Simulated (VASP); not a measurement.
Write the native input for VASP 6.6.1 that does the following.

- Task: single point
- Functional: r2SCAN
- Potentials or basis: VASP PAW PBE potentials, release 64 (I)
- Cutoff: 520 eV
- k mesh: 6 × 6 × 2
- Occupations: gaussian, width 0.01 eV
- Spin: no spin polarisation
- Dipole correction: no
- Further INCAR settings: ALGO = Normal; EDIFF = 1e-06; NBANDS = 22

The system is I.

```xyz
4
Lattice="3.8323 -2.2990 0.0000 3.8323 2.2990 0.0000 0.0000 0.0000 9.7644" Properties=species:S:1:pos:R:3 pbc="T T T"
I     3.8323   -1.5876    8.5928
I     3.8323    0.7114    6.0538
I     3.8323    1.5876    1.1716
I     3.8323   -0.7114    3.7106
```

The input as run:

POSCAR

```
I
1.0
    3.8323310233     -2.2989766228      0.0000000000
    3.8323310233      2.2989766228      0.0000000000
    0.0000000000      0.0000000000      9.7644238518
I
4
Direct
    0.8452745256      0.1547254744      0.8800124193
    0.3452745256      0.6547254744      0.6199875807
    0.1547254744      0.8452745256      0.1199875807
    0.6547254744      0.3452745256      0.3800124193
```

INCAR.step1

```
SYSTEM = I
PREC = Accurate
ENCUT = 520
ISMEAR = 0
SIGMA = 0.01
LREAL = .FALSE.
LASPH = .TRUE.
NELM = 100
NBANDS = 22
GGA = PE
ALGO = Normal
EDIFF = 1E-4
LWAVE = .TRUE.
LCHARG = .FALSE.
```

INCAR.step2

```
SYSTEM = I
PREC = Accurate
ENCUT = 520
EDIFF = 1E-6
ISMEAR = 0
SIGMA = 0.01
LREAL = .FALSE.
LASPH = .TRUE.
NELM = 100
ALGO = Normal
ISIF = 2
LWAVE = .FALSE.
LCHARG = .FALSE.
METAGGA = R2SCAN
LMIXTAU = .TRUE.
NBANDS = 22
ISTART = 1
```

KPOINTS

```
regular mesh
0
G
  6 6 2
  0 0 0
```

Potentials or basis: VASP PAW PBE potentials, release 64 (I).

Run with:

```console
$ cat potpaw_PBE.64/I/POTCAR > POTCAR
$ cp INCAR.step1 INCAR
$ mpirun -np 1 vasp_std > vasp.out
$ cp INCAR.step2 INCAR
$ mpirun -np 1 vasp_std > vasp.out
```

Results of the run:

```yaml
Pressure: 0.7 GPa
Largest_force: 0.184 eV/Å
Band_gap_on_the_k_mesh: 1.30 eV (least direct gap 1.39 eV)
```

Caveat: the PAW data sets were made with another functional, which shifts forces and pressure a little; spin-orbit coupling is left out, which moves the levels of the heavy elements.

It took 4.4 min on 1 thread of Intel Xeon 8259CL, on a shared host, peak memory 0.37 GiB.
